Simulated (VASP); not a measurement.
Wanted: the native input for a VASP 6.6.1 run.

```yaml
Task: single point
Functional: PBEsol
Potentials_or_basis: VASP PAW PBE potentials, release 64 (Ca_sv, Au)
Cutoff: 520 eV
k_mesh: 3 × 2 × 3
Occupations: methfessel-paxton, width 0.15 eV
Spin: no spin polarisation
Dipole_correction: no
Further_INCAR_settings: ALGO = Normal; EDIFF = 1e-06; NBANDS = 70
```

The structure of Ca4Au7 (a cell with a defect) lies in POSCAR:

```
Ca4Au7
1.0
   -2.2900120000      3.5271170000      4.0100100000
    9.1600480000      0.0000000000      0.0000000000
    2.2900120000      3.5271170000     -4.0100100000
Ca Au
4 7
Direct
    0.7846412837      0.2649843270      0.7041953497
    0.2105756651      0.2266549263      0.2916350640
    0.7881219340      0.7757047369      0.7043902226
    0.2174135946      0.7318992917      0.2923937069
    0.2077232335      0.0838639161      0.8805312814
    0.6300667173      0.1009902586      0.2881940038
    0.3752045590      0.4320291434      0.7157867520
   -0.1009252985      0.4592997963      1.0618174378
    0.6343023725      0.5663043757      0.2897713115
    0.7809150631      0.9116668352      0.1214927674
    0.3625294763      0.8943070400      0.7147684982
```

One way to write it, as run:

INCAR

```
ALGO     = Normal         # electronic algorithm
EDIFF    = 1E-6           # SCF threshold, eV
ENCUT    = 520            # plane-wave cutoff, eV
GGA      = PS             # functional
ISIF     = 2              # what is computed and relaxed
ISMEAR   = 1              # smearing method
LASPH    = T              # aspherical terms in the spheres
LCHARG   = F              # write CHGCAR
LREAL    = F              # projectors in reciprocal space
LWAVE    = F              # write WAVECAR
NBANDS   = 70             # bands
NELM     = 60             # most SCF steps
PREC     = Accurate       # precision mode
SIGMA    = 0.15           # smearing width, eV
```

KPOINTS

```
k-points
0
Gamma
  3 2 3
```

Potentials or basis: VASP PAW PBE potentials, release 64 (Ca_sv, Au).

The run is started by

```sh
$ cat potpaw_PBE.64/Ca_sv/POTCAR potpaw_PBE.64/Au/POTCAR > POTCAR
$ mpirun -np 1 vasp_std > vasp.out
```

It gave:

| Quantity | Value |
| --- | --- |
| Pressure | -3.4 GPa |
| Largest force | 0.573 eV/Å |
| Band gap on the k mesh | zero (an odd number of electrons rules out a gap without spin polarisation) |

Caveat: the k points lie up to 0.40 Å⁻¹ apart, too coarse for converged energies and pressures of a metal; the PAW data sets were made with another functional, which shifts forces and pressure a little; spin-orbit coupling is left out, which moves the levels of the heavy elements.

It took 2.1 min on 1 thread of Intel(R) Xeon(R) 6975P-C (Granite Rapids) (shared host), peak memory 0.44 GiB.
